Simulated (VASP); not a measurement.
# HgTe (P3_121) in VASP: further runs

Runs on HgTe. Level: PBEsol. Tasks: single point.

Everything below comes from runs of VASP 6.6.1. Logs are shortened: lines on timing, memory, paths and dates and some standing lists are left out, and cuts for length are marked.

**1. The cell of the first run**

It takes space group P3_121 (No. 152, trigonal). The conventional cell has a = 4.655 Å, b = 4.655 Å, c = 10.423 Å, α = 90.00°, β = 90.00°, γ = 120.00°. Hg (site symmetry 2) has 6 Te at 2.72 to 3.69 Å within 3.7 Å. Within 3.7 Å of Te (site symmetry 2) lie 6 Hg at 2.72 to 3.69 Å.

**2. Single point, PBEsol**

INCAR

```
  PREC = Accurate
  ENCUT = 500
  EDIFF = 1E-6
  ISMEAR = 0
  SIGMA = 0.01
  LREAL = False
  LASPH = True
  NELM = 120
  ALGO = Normal
  ISIF = 2
  LWAVE = False
  LCHARG = True
  GGA = PS
  LELF = True
  LVHAR = True
  NBANDS = 36
  GGA_COMPAT = False
```

KPOINTS

```
regular mesh
0
Gamma
  6 6 2
```

POSCAR

```
HgTe
1.0
    4.6554380000      0.0000000000      0.0000000000
   -2.3277190000      4.0317270000      0.0000000000
    0.0000000000      0.0000000000     10.4231890000
Hg Te
3 3
Direct
    0.3161420000      0.3161420000      0.0000000000
    0.0000000000      0.6838580000      0.6666666667
    0.6838580000      0.0000000000      0.3333333333
    0.4855710000      0.4855710000      0.5000000000
    0.0000000000      0.5144290000      0.1666666667
    0.5144290000      0.0000000000      0.8333333333
```

Potentials or basis: VASP PAW PBE potentials, release 64 (Hg, Te).

Command:

```sh
cat potpaw_PBE.64/Hg/POTCAR potpaw_PBE.64/Te/POTCAR > POTCAR
mpirun -np 1 vasp_std > vasp.out
```

OUTCAR:

```text
PREC = Accurate
   ENCUT = 500
   EDIFF = 1E-6
   ISMEAR = 0
   LREAL = False
   LASPH = True
   NELM = 120
   ISIF = 2
   GGA = PS

 ion  position               nearest neighbor table
   1  0.316  0.316  0.000-   6 2.72   5 2.72   6 3.33   5 3.33   5 3.69   6 3.69
   2  0.000  0.684  0.667-   6 2.72   4 2.72   6 3.33   4 3.33   4 3.69   6 3.69
   3  0.684  0.000  0.333-   5 2.72   4 2.72   5 3.33   4 3.33   5 3.69   4 3.69
   4  0.486  0.486  0.500-   3 2.72   2 2.72   3 3.33   2 3.33   2 3.69   3 3.69
   5  0.000  0.514  0.167-   3 2.72   1 2.72   3 3.33   1 3.33   1 3.69   3 3.69
   6  0.514  0.000  0.833-   2 2.72   1 2.72   2 3.33   1 3.33   2 3.69   1 3.69

  LATTYP: Found a hexagonal cell.
 ALAT       =     4.6554380000
 C/A-ratio  =     2.2389276798

  Lattice vectors:

 A1 = (   4.6554380000,   0.0000000000,   0.0000000000)
 A2 = (  -2.3277190000,   4.0317270000,   0.0000000000)
 A3 = (   0.0000000000,   0.0000000000,  10.4231890000)

Analysis of symmetry for initial positions (statically):
=====================================================================
 Subroutine PRICEL returns:
 Original cell was already a primitive cell.

 Routine SETGRP: Setting up the symmetry group for a
 hexagonal supercell.

 Subroutine GETGRP returns: Found  6 space group operations
 (whereof  2 operations were pure point group operations)
 out of a pool of 24 trial point group operations.

The static configuration has the point symmetry C_2 .
 The point group associated with its full space group is D_3 .

Analysis of symmetry for dynamics (positions and initial velocities):
=====================================================================
 Subroutine PRICEL returns:
 Original cell was already a primitive cell.

 Routine SETGRP: Setting up the symmetry group for a
 hexagonal supercell.

 Subroutine GETGRP returns: Found  6 space group operations
 (whereof  2 operations were pure point group operations)
 out of a pool of 24 trial point group operations.

The dynamic configuration has the point symmetry C_2 .
 The point group associated with its full space group is D_3 .

 Subroutine INISYM returns: Found  6 space group operations
 (whereof  2 operations are pure point group operations),
 and found     1 'primitive' translations

----------------------------------------------------------------------------------------

                                     Primitive cell

  volume of cell :     195.6376

  direct lattice vectors                    reciprocal lattice vectors
     4.655438000  0.000000000  0.000000000     0.214802560  0.124016333  0.000000000
    -2.327719000  4.031727000  0.000000000     0.000000000  0.248032667  0.000000000
     0.000000000  0.000000000 10.423189000     0.000000000  0.000000000  0.095939928

  length of vectors
     4.655438000  4.655437503 10.423189000     0.248032640  0.248032667  0.095939928

  position of ions in fractional coordinates (direct lattice)
     0.316142000  0.316142000  0.000000000
     0.000000000  0.683858000  0.666666667
     0.683858000  0.000000000  0.333333333
     0.485571000  0.485571000  0.500000000
     0.000000000  0.514429000  0.166666667
     0.514429000  0.000000000  0.833333333

  ion indices of the primitive-cell ions
   primitive index   ion index
                 1           1
                 2           2
                 3           3
                 4           4
                 5           5
                 6           6

----------------------------------------------------------------------------------------

 KPOINTS: regular mesh

Automatic generation of k-mesh.
 Grid dimensions read from file:
 generate k-points for:    6    6    2

 Generating k-lattice:

  Cartesian coordinates                     Fractional coordinates (reciprocal lattice)
     0.035800427  0.020669389  0.000000000     0.166666667  0.000000000  0.000000000
     0.000000000  0.041338778  0.000000000     0.000000000  0.166666667  0.000000000
     0.000000000  0.000000000  0.047969964     0.000000000  0.000000000  0.500000000

  Length of vectors
     0.041338773  0.041338778  0.047969964

  Shift w.r.t. Gamma in fractional coordinates (k-lattice)
     0.000000000  0.000000000  0.000000000

 Subroutine IBZKPT returns following result:
 ===========================================

 Found     14 irreducible k-points:

 Following reciprocal coordinates:
            Coordinates               Weight
  0.000000  0.000000  0.000000      1.000000
  0.166667  0.000000  0.000000      6.000000
  0.333333  0.000000  0.000000      6.000000
  0.500000  0.000000  0.000000      3.000000
  0.166667  0.166667  0.000000      6.000000
  0.333333  0.166667  0.000000     12.000000
  0.333333  0.333333  0.000000      2.000000
  0.000000  0.000000  0.500000      1.000000
  0.166667  0.000000  0.500000      6.000000
  0.333333  0.000000  0.500000      6.000000
  0.500000  0.000000  0.500000      3.000000
  0.166667  0.166667  0.500000      6.000000
  0.333333  0.166667  0.500000     12.000000
  0.333333  0.333333  0.500000      2.000000
   k-points           NKPTS =     14   k-points in BZ     NKDIM =     14   number of bands    NBANDS=     36
   number of dos      NEDOS =    301   number of ions     NIONS =      6
   total plane-waves  NPLWV = 103680
   dimension x,y,z NGX =    36 NGY =   36 NGZ =   80
   dimension x,y,z NGXF=    72 NGYF=   72 NGZF=  160
   ions per type =               3   3
   NGX,Y,Z   is equivalent  to a cutoff of  12.86, 12.86, 12.76 a.u.
   NGXF,Y,Z  is equivalent  to a cutoff of  25.71, 25.71, 25.52 a.u.
 SYSTEM =  unknown system
   PREC   = accura    normal or accurate (medium, high low for compatibility)
   ISTART =      0    job   : 0-new  1-cont  2-samecut
   ICHARG =      2    charge: 1-file 2-atom 10-const
   ISPIN  =      1    spin polarized calculation?
   LNONCOLLINEAR =      F non collinear calculations
   LSORBIT =      F    spin-orbit coupling
   LASPH  =      T    aspherical Exc in radial PAW
   ENCUT  =  500.0 eV  36.75 Ry    6.06 a.u.   8.49  8.49 19.00*2*pi/ulx,y,z
   NELM   =    120;   NELMIN=  2; NELMDL= -5     # of ELM steps
   EDIFF  = 0.1E-05   stopping-criterion for ELM
   LREAL  =      F    real-space projection
   EDIFFG = 0.1E-04   stopping-criterion for IOM
   NSW    =      0    number of steps for IOM
   IBRION =     -1    ionic relax: 0-MD 1-quasi-New 2-CG
   NFREE  =      0    steps in history (QN), initial steepest desc. (CG)
   ISIF   =      2    stress and relaxation
   ISYM   =      2    0-nonsym 1-usesym 2-fastsym
   POTIM  = 0.5000    time-step for ionic-motion
   TEBEG  =    0.0;   TEEND  =   0.0 temperature during run
   PSTRESS=    0.0 pullay stress
   NELECT =      54.0000    total number of electrons
   NUPDOWN=      -1.0000    fix difference up-down
   EMIN   =  10.00;   EMAX   =-10.00  energy-range for DOS
   EFERMI =   0.00;   METHOD = LEGACY
   ISMEAR =     0;   SIGMA  =   0.01  broadening in eV -4-tet -1-fermi 0-gaus
   EFERMI_NEDOS =   21; number of points for ismear=-14 and -15
   IALGO  =     38    algorithm
   IMIX   =      4    mixing-type and parameters
     AMIX     =   0.40;   BMIX     =  1.00
     AMIX_MAG =   1.60;   BMIX_MAG =  1.00
  volume/ion in A,a.u.               =      32.61       220.04
  Fermi-wavevector in a.u.,A,eV,Ry     =   1.065914  2.014285 15.458555  1.136172
  Thomas-Fermi vector in A             =   2.201481
   LORBIT       =      0    0 simple, 1 ext, 2 COOP (PROOUT), +10 PAW based schemes
   GGA     = PS    functional components
   LHFCALC =     F    Hartree Fock is set to
   AEXX    =    0.0000 exact exchange contribution
   IVDW    =     0    specifies the selected vdW correction
   LEPSILON=     F    determine dielectric tensor
   LRPA    =     F    only Hartree local field effects (RPA)
 non-spin polarized calculation
 Gauss-broadening in eV      SIGMA  =   0.01
  energy-cutoff  :      500.00
  volume of cell :      195.64
 maximum number of plane-waves:      5018
 NGX is ok and might be reduce to    36
   NGX = 17   NGY = 17   NGZ = 39

 number of electron      53.9999996 magnetization

 Free energy of the ion-electron system (eV)
  ---------------------------------------------------
  ext. energy  EPLUGINS =         0.00000000
  ---------------------------------------------------
  free energy    TOTEN  =       -12.75811854 eV

  energy without entropy =      -12.75811854  energy(sigma->0) =      -12.75811854

 E-fermi :   3.1901     XC(G=0):  -9.2872

 val. band max:        3.1024723556   @ k =   0.0000   0.0000   0.5000
 cond. band min:       3.6931295127   @ k =   0.0000   0.0000   0.0000
 fundamental gap:      0.5906571570
 Fermi energy:         3.1900741762

 k-point     1 :       0.0000    0.0000    0.0000
  band No.  band energies     occupation
      1      -8.8055      2.00000
      2      -7.9564      2.00000
      3      -7.9564      2.00000
      4      -4.1735      2.00000
      5      -4.1735      2.00000
      6      -3.9008      2.00000
[... 28 lines left out ...]
     35       7.5754      0.00000
     36       8.3164      0.00000

 k-point     2 :       0.1667    0.0000    0.0000
  band No.  band energies     occupation
      1      -8.6779      2.00000
      2      -7.9376      2.00000
      3      -7.9023      2.00000
      4      -4.2014      2.00000
      5      -4.1862      2.00000
      6      -3.8750      2.00000
[... 28 lines left out ...]
     35       7.7951      0.00000
     36       8.2918      0.00000

 k-point     3 :       0.3333    0.0000    0.0000
  band No.  band energies     occupation
      1      -8.3757      2.00000
      2      -7.9241      2.00000
      3      -7.7897      2.00000
      4      -4.1940      2.00000
      5      -4.1579      2.00000
      6      -3.8738      2.00000
[... 28 lines left out ...]
     35       8.5988      0.00000
     36       9.0127      0.00000
[... 352 lines left out ...]
 k-point    13 :       0.3333    0.1667    0.5000
  band No.  band energies     occupation
      1      -8.1273      2.00000
      2      -8.0313      2.00000
      3      -7.7000      2.00000
      4      -4.4280      2.00000
      5      -3.8396      2.00000
      6      -3.7915      2.00000
[... 28 lines left out ...]
     35       8.5518      0.00000
     36       9.2196      0.00000

 k-point    14 :       0.3333    0.3333    0.5000
  band No.  band energies     occupation
      1      -8.0017      2.00000
      2      -8.0017      2.00000
      3      -7.7419      2.00000
      4      -4.4191      2.00000
      5      -3.7792      2.00000
      6      -3.7792      2.00000
[... 28 lines left out ...]
     35       8.9608      0.00000
     36       8.9608      0.00000

------------------------ aborting loop because EDIFF is reached ----------------------------------------

  FORCE on cell =-STRESS in cart. coord.  units (eV):
  Direction    XX          YY          ZZ          XY          YZ          ZX
  --------------------------------------------------------------------------------------
  -------------------------------------------------------------------------------------
  Total       -1.7834613     -1.7834608     -2.1187787      0.0000000      0.0000000     -0.0000000
  in kB      -14.6056874    -14.6056833    -17.3517747      0.0000000      0.0000000     -0.0000000
  external PRESSURE =     -15.5210485 kB  Pullay stress =       0.0000000 kB

 VOLUME and BASIS-vectors are now :
 -----------------------------------------------------------------------------
  energy-cutoff  :      500.00
  volume of cell :      195.64
      direct lattice vectors                 reciprocal lattice vectors
     4.655438000  0.000000000  0.000000000     0.214802560  0.124016333  0.000000000
    -2.327719000  4.031727000  0.000000000     0.000000000  0.248032667  0.000000000
     0.000000000  0.000000000 10.423189000     0.000000000  0.000000000  0.095939928

 POSITION                                       TOTAL-FORCE (eV/Angst)
 -----------------------------------------------------------------------------------
      0.73589      1.27460      0.00000         0.013284      0.023008     -0.000000
     -1.59183      2.75713      6.94879         0.013284     -0.023008     -0.000000
      3.18366      0.00000      3.47440        -0.026568     -0.000000      0.000000
      1.13027      1.95769      5.21159        -0.011040     -0.019123     -0.000000
     -1.19745      2.07404      1.73720        -0.011040      0.019123     -0.000000
      2.39489      0.00000      8.68599         0.022081     -0.000000     -0.000000
 -----------------------------------------------------------------------------------
    total drift:                                0.000000      0.000003      0.000000

  FREE ENERGIE OF THE ION-ELECTRON SYSTEM (eV)
  ---------------------------------------------------
  free  energy   TOTEN  =       -12.7581185397 eV

  energy  without entropy=      -12.7581185397  energy(sigma->0) =      -12.75811854
```

Wall time 86 s (1 thread of Intel Xeon 8481C, shared host); peak memory 0.34 GiB.

What came out:

```yaml
Free_energy: -12.7581 eV
Pressure: -1.6 GPa
Largest_force: 0.027 eV/Å
Band_gap_on_the_k_mesh: 0.59 eV (least direct gap 0.77 eV)
```

Forces on the atoms (eV/Å):
```
Hg   0.013  0.023  0.000
Hg   0.013 -0.023  0.000
Hg  -0.027  0.000  0.000
Te  -0.011 -0.019  0.000
Te  -0.011  0.019  0.000
Te   0.022  0.000  0.000
```

Caveat: the PAW data sets were made with another functional, which shifts forces and pressure a little; spin-orbit coupling is left out, which moves the levels of the heavy elements. A k mesh can miss the band edges.

(Continued in part 2 of 2.)
